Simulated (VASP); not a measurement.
# Hf3TiN4 in VASP: a series of runs

Runs on Hf3TiN4. Level: PBE. Tasks: single point, relaxation of cell and atoms.

All numbers are computed with VASP 6.6.1; they aren't measurements. Logs are shortened: lines on timing, memory, paths and dates and some standing lists are left out, and cuts for length are marked.

## (1) The cell of the first run

It takes space group Pm-3m (No. 221, cubic). The conventional cell has a = 4.490 Å, b = 4.490 Å, c = 4.490 Å, α = 90.00°, β = 90.00°, γ = 90.00°. Within 3.0 Å of Hf (site symmetry 4/mmm) lie 6 N at 2.25 Å. Ti (site symmetry m-3m) has 6 N at 2.25 Å within 3.0 Å. Within 3.0 Å of N (site symmetry 4/mmm) lie 4 Hf at 2.25 Å and 2 Ti at 2.25 Å. Within 3.0 Å of N (site symmetry m-3m) lie 6 Hf at 2.25 Å.

## (2) Single point, PBE, collinear spin

INCAR reads:

```
PREC = Accurate
ENCUT = 520
EDIFF = 1E-6
ISMEAR = 0
SIGMA = 0.1
LREAL = F
LASPH = T
NELM = 150
ALGO = Normal
ISIF = 2
LWAVE = F
LCHARG = F
ISPIN = 2
MAGMOM = 0 0 0 1 0 0 0 0
LORBIT = 11
LMAXMIX = 4
GGA = PE
NBANDS = 45
```

KPOINTS reads:

```
Automatic mesh
0
Gamma
  4 4 4
```

POSCAR reads:

```
Hf3TiN4
1.0
    4.4904644000      0.0000000000      0.0000000000
    0.0000000000      4.4904644000      0.0000000000
    0.0000000000      0.0000000000      4.4904644000
Hf Ti N
3 1 4
Direct
    0.5000000000      0.0000000000      0.0000000000
    0.0000000000      0.0000000000      0.5000000000
    0.0000000000      0.5000000000      0.0000000000
    0.5000000000      0.5000000000      0.5000000000
    0.0000000000      0.5000000000      0.5000000000
    0.5000000000      0.5000000000      0.0000000000
    0.0000000000      0.0000000000      0.0000000000
    0.5000000000      0.0000000000      0.5000000000
```

Potentials or basis: VASP PAW PBE potentials, release 64 (Hf_pv, Ti_sv, N).

The run is started by

```
> cat potpaw_PBE.64/Hf_pv/POTCAR potpaw_PBE.64/Ti_sv/POTCAR potpaw_PBE.64/N/POTCAR > POTCAR
> mpirun -np 1 vasp_std > vasp.out
```

OUTCAR:

```text
PREC = Accurate
   ENCUT = 520
   EDIFF = 1E-6
   ISMEAR = 0
   LREAL = F
   LASPH = T
   NELM = 150
   ISIF = 2
   ISPIN = 2
   LORBIT = 11
   GGA = PE

 ion  position               nearest neighbor table
   1  0.500  0.000  0.000-   6 2.25   7 2.25   8 2.25   8 2.25   6 2.25   7 2.25   2 3.18   4 3.18
                             2 3.18   3 3.18   4 3.18   3 3.18   4 3.18   2 3.18   3 3.18   4 3.18
   2  0.000  0.000  0.500-   5 2.25   7 2.25   8 2.25   7 2.25   5 2.25   8 2.25   1 3.18   3 3.18
                             1 3.18   3 3.18   4 3.18   3 3.18   3 3.18   1 3.18   4 3.18   4 3.18
   3  0.000  0.500  0.000-   5 2.25   6 2.25   7 2.25   5 2.25   7 2.25   6 2.25   2 3.18   4 3.18
                             1 3.18   1 3.18   2 3.18   2 3.18   2 3.18   1 3.18   4 3.18   4 3.18
   4  0.500  0.500  0.500-   5 2.25   6 2.25   8 2.25   6 2.25   8 2.25   5 2.25   1 3.18   3 3.18
                             1 3.18   1 3.18   2 3.18   2 3.18   1 3.18   2 3.18   3 3.18   3 3.18
   5  0.000  0.500  0.500-   2 2.25   3 2.25   4 2.25   3 2.25   2 2.25   4 2.25
   6  0.500  0.500  0.000-   1 2.25   3 2.25   4 2.25   4 2.25   1 2.25   3 2.25
   7  0.000  0.000  0.000-   1 2.25   2 2.25   3 2.25   2 2.25   3 2.25   1 2.25
   8  0.500  0.000  0.500-   1 2.25   2 2.25   4 2.25   1 2.25   4 2.25   2 2.25

  LATTYP: Found a simple cubic cell.
 ALAT       =     4.4904644000

  Lattice vectors:

 A1 = (   4.4904644000,   0.0000000000,   0.0000000000)
 A2 = (   0.0000000000,   4.4904644000,   0.0000000000)
 A3 = (   0.0000000000,   0.0000000000,   4.4904644000)

Analysis of symmetry for initial positions (statically):
=====================================================================
 Subroutine PRICEL returns:
 Original cell was already a primitive cell.

 Routine SETGRP: Setting up the symmetry group for a
 simple cubic supercell.

 Subroutine GETGRP returns: Found 48 space group operations
 (whereof 48 operations were pure point group operations)
 out of a pool of 48 trial point group operations.

The static configuration has the point symmetry O_h .

Analysis of symmetry for dynamics (positions and initial velocities):
=====================================================================
 Subroutine PRICEL returns:
 Original cell was already a primitive cell.

 Routine SETGRP: Setting up the symmetry group for a
 simple cubic supercell.

 Subroutine GETGRP returns: Found 48 space group operations
 (whereof 48 operations were pure point group operations)
 out of a pool of 48 trial point group operations.

The dynamic configuration has the point symmetry O_h .

Analysis of structural, dynamic, and magnetic symmetry:
=====================================================================
 Subroutine PRICEL returns:
 Original cell was already a primitive cell.

 Routine SETGRP: Setting up the symmetry group for a
 simple cubic supercell.

 Subroutine GETGRP returns: Found 48 space group operations
 (whereof 48 operations were pure point group operations)
 out of a pool of 48 trial point group operations.

The overall configuration has the point symmetry O_h .

 Subroutine INISYM returns: Found 48 space group operations
 (whereof 48 operations are pure point group operations),
 and found     1 'primitive' translations

----------------------------------------------------------------------------------------

                                     Primitive cell

  volume of cell :      90.5469

  direct lattice vectors                    reciprocal lattice vectors
     4.490464400  0.000000000  0.000000000     0.222694116  0.000000000  0.000000000
     0.000000000  4.490464400  0.000000000     0.000000000  0.222694116  0.000000000
     0.000000000  0.000000000  4.490464400     0.000000000  0.000000000  0.222694116

  length of vectors
     4.490464400  4.490464400  4.490464400     0.222694116  0.222694116  0.222694116

  position of ions in fractional coordinates (direct lattice)
     0.500000000  0.000000000  0.000000000
     0.000000000  0.000000000  0.500000000
     0.000000000  0.500000000  0.000000000
     0.500000000  0.500000000  0.500000000
     0.000000000  0.500000000  0.500000000
     0.500000000  0.500000000  0.000000000
     0.000000000  0.000000000  0.000000000
     0.500000000  0.000000000  0.500000000

  ion indices of the primitive-cell ions
   primitive index   ion index
                 1           1
[... 55 lines left out ...]
   PREC   = accura    normal or accurate (medium, high low for compatibility)
   ISTART =      0    job   : 0-new  1-cont  2-samecut
   ICHARG =      2    charge: 1-file 2-atom 10-const
   ISPIN  =      2    spin polarized calculation?
   LNONCOLLINEAR =      F non collinear calculations
   LSORBIT =      F    spin-orbit coupling
   LASPH  =      T    aspherical Exc in radial PAW
   ENCUT  =  520.0 eV  38.22 Ry    6.18 a.u.   8.35  8.35  8.35*2*pi/ulx,y,z
   NELM   =    150;   NELMIN=  2; NELMDL= -5     # of ELM steps
   EDIFF  = 0.1E-05   stopping-criterion for ELM
   LREAL  =      F    real-space projection
   EDIFFG = 0.1E-04   stopping-criterion for IOM
   NSW    =      0    number of steps for IOM
   IBRION =     -1    ionic relax: 0-MD 1-quasi-New 2-CG
   NFREE  =      0    steps in history (QN), initial steepest desc. (CG)
   ISIF   =      2    stress and relaxation
   ISYM   =      2    0-nonsym 1-usesym 2-fastsym
   POTIM  = 0.5000    time-step for ionic-motion
   TEBEG  =    0.0;   TEEND  =   0.0 temperature during run
   PSTRESS=    0.0 pullay stress
   NELECT =      62.0000    total number of electrons
   NUPDOWN=      -1.0000    fix difference up-down
   EMIN   =  10.00;   EMAX   =-10.00  energy-range for DOS
   EFERMI =   0.00;   METHOD = LEGACY
   ISMEAR =     0;   SIGMA  =   0.10  broadening in eV -4-tet -1-fermi 0-gaus
   EFERMI_NEDOS =   21; number of points for ismear=-14 and -15
   IALGO  =     38    algorithm
   IMIX   =      4    mixing-type and parameters
     AMIX     =   0.40;   BMIX     =  1.00
     AMIX_MAG =   1.60;   BMIX_MAG =  1.00
  volume/ion in A,a.u.               =      11.32        76.38
  Fermi-wavevector in a.u.,A,eV,Ry     =   1.442937  2.726756 28.328257  2.082068
  Thomas-Fermi vector in A             =   2.561401
   LORBIT       =     11    0 simple, 1 ext, 2 COOP (PROOUT), +10 PAW based schemes
   GGA     = PE    functional components
   LHFCALC =     F    Hartree Fock is set to
   AEXX    =    0.0000 exact exchange contribution
   IVDW    =     0    specifies the selected vdW correction
   LEPSILON=     F    determine dielectric tensor
   LRPA    =     F    only Hartree local field effects (RPA)
 spin polarized calculation
 Gauss-broadening in eV      SIGMA  =   0.10
  energy-cutoff  :      520.00
  volume of cell :       90.55
 maximum number of plane-waves:      2469
 NGX is ok and might be reduce to    36

 number of electron      61.9999994 magnetization       0.0118428

 number of electron      61.9999993 magnetization      -0.0003300

 Free energy of the ion-electron system (eV)
  ---------------------------------------------------
  ext. energy  EPLUGINS =         0.00000000
  ---------------------------------------------------
  free energy    TOTEN  =       -84.91587767 eV

  energy without entropy =      -84.90612113  energy(sigma->0) =      -84.91099940

 E-fermi :   8.6551     XC(G=0): -12.6491

 val. band max:        8.6249961401   @ k =   0.5000   0.2500   0.2500
 cond. band min:       8.8746161790   @ k =   0.2500   0.2500   0.0000
 fundamental gap:      0.2496200389
 Fermi energy:         8.6551096974

 spin component 1

 k-point     1 :       0.0000    0.0000    0.0000
  band No.  band energies     occupation
      1     -49.1775      1.00000
      2     -25.4742      1.00000
      3     -25.4742      1.00000
      4     -25.4742      1.00000
      5     -23.0318      1.00000
      6     -23.0318      1.00000
[... 449 lines left out ...]
     42      13.3320      0.00000
     43      13.3320      0.00000
 Fermi energy:         8.6551096974

 spin component 2

 k-point     1 :       0.0000    0.0000    0.0000
  band No.  band energies     occupation
      1     -49.1777      1.00000
      2     -25.4745      1.00000
      3     -25.4745      1.00000
      4     -25.4745      1.00000
      5     -23.0318      1.00000
      6     -23.0318      1.00000
[... 449 lines left out ...]
     42      13.3319      0.00000
     43      13.3319      0.00000
 [bands above 43 left out]

------------------------ aborting loop because EDIFF is reached ----------------------------------------

  FORCE on cell =-STRESS in cart. coord.  units (eV):
  Direction    XX          YY          ZZ          XY          YZ          ZX
  --------------------------------------------------------------------------------------
  -------------------------------------------------------------------------------------
  Total       -1.1956160     -1.1956160     -1.1956160      0.0000000      0.0000000     -0.0000000
  in kB      -21.1557541    -21.1557541    -21.1557541      0.0000000      0.0000000     -0.0000000
  external PRESSURE =     -21.1557541 kB  Pullay stress =       0.0000000 kB

 VOLUME and BASIS-vectors are now :
 -----------------------------------------------------------------------------
  energy-cutoff  :      520.00
  volume of cell :       90.55
      direct lattice vectors                 reciprocal lattice vectors
     4.490464400  0.000000000  0.000000000     0.222694116  0.000000000  0.000000000
     0.000000000  4.490464400  0.000000000     0.000000000  0.222694116  0.000000000
     0.000000000  0.000000000  4.490464400     0.000000000  0.000000000  0.222694116

 POSITION                                       TOTAL-FORCE (eV/Angst)
 -----------------------------------------------------------------------------------
      2.24523      0.00000      0.00000         0.000000      0.000000      0.000000
      0.00000      0.00000      2.24523         0.000000      0.000000      0.000000
      0.00000      2.24523      0.00000         0.000000      0.000000      0.000000
      2.24523      2.24523      2.24523         0.000000      0.000000      0.000000
      0.00000      2.24523      2.24523         0.000000      0.000000      0.000000
      2.24523      2.24523      0.00000         0.000000      0.000000      0.000000
      0.00000      0.00000      0.00000         0.000000      0.000000      0.000000
      2.24523      0.00000      2.24523         0.000000      0.000000      0.000000
 -----------------------------------------------------------------------------------
    total drift:                                0.000000      0.000000      0.000000

  FREE ENERGIE OF THE ION-ELECTRON SYSTEM (eV)
  ---------------------------------------------------
  free  energy   TOTEN  =       -84.9158776712 eV

  energy  without entropy=      -84.9061211301  energy(sigma->0) =      -84.91099940

 total charge

# of ion       s       p       d       tot
------------------------------------------
    1        0.298   6.595   1.732   8.625
    2        0.298   6.595   1.732   8.625
    3        0.298   6.595   1.732   8.625
    4        2.150   6.150   1.930  10.230
    5        1.235   2.491   0.000   3.726
    6        1.235   2.491   0.000   3.726
    7        1.234   2.530   0.000   3.765
    8        1.235   2.491   0.000   3.726
--------------------------------------------------
tot          7.981  35.941   7.126  51.049

 magnetization (x)

# of ion       s       p       d       tot
------------------------------------------
    1        0.000   0.000   0.000   0.000
    2        0.000   0.000   0.000   0.000
    3        0.000   0.000   0.000   0.000
    4       -0.000  -0.000  -0.000  -0.000
    5       -0.000   0.000   0.000  -0.000
    6       -0.000   0.000   0.000  -0.000
    7       -0.000   0.000   0.000   0.000
    8       -0.000   0.000   0.000  -0.000
--------------------------------------------------
tot         -0.000   0.000  -0.000  -0.000
```

Wall time 3.3 min (1 thread of AMD EPYC 7R13, shared host); peak memory 0.28 GiB.

What came out:

```yaml
Free_energy: -84.9159 eV
Pressure: -2.1 GPa
Band_gap_on_the_k_mesh: zero (filled and empty bands overlap)
Net_moment: 0.00 μB per cell
Valence_electrons_inside_the_program's_atomic_spheres: Hf 8.62; Ti 10.23; N 3.73, 3.77 (each value once)
```

Levels at points of the mesh, in eV from the Fermi level:
Spin up:
| k point | band 28 | band 29 | band 30 | band 31 | band 32 | band 33 | band 34 | band 35 |
| --- | --- | --- | --- | --- | --- | --- | --- | --- |
| (0.00, 0.00, 0.00) | -3.21 | -3.21 | -2.60 | -2.60 | -2.60 | -0.33 | -0.33 | -0.33 |
| (0.50, 0.00, 0.00) | -3.47 | -3.47 | -2.25 | -1.95 | 0.66 | 0.66 | 1.26 | 1.54 |
| (0.50, 0.50, 0.00) | -4.76 | -4.76 | 0.81 | 0.81 | 1.41 | 1.82 | 2.04 | 2.21 |
| (0.50, 0.50, 0.50) | -5.17 | -5.17 | 1.42 | 1.42 | 1.42 | 3.67 | 3.67 | 3.67 |
Spin down:
```
           k point  band 29  band 30  band 31  band 32  band 33  band 34
(0.00, 0.00, 0.00)    -3.21    -2.60    -2.60    -2.60    -0.33    -0.33
(0.50, 0.00, 0.00)    -3.47    -2.25    -1.95     0.66     0.66     1.26
(0.50, 0.50, 0.00)    -4.76     0.81     0.81     1.41     1.82     2.04
(0.50, 0.50, 0.50)    -5.17     1.42     1.42     1.42     3.67     3.67
```

Caveat: spin-orbit coupling is left out, which moves the levels of the heavy elements.

(Part 1 of 2 ends here.)

The gap in the log of VASP goes by the Fermi energy; the results here count the filled bands.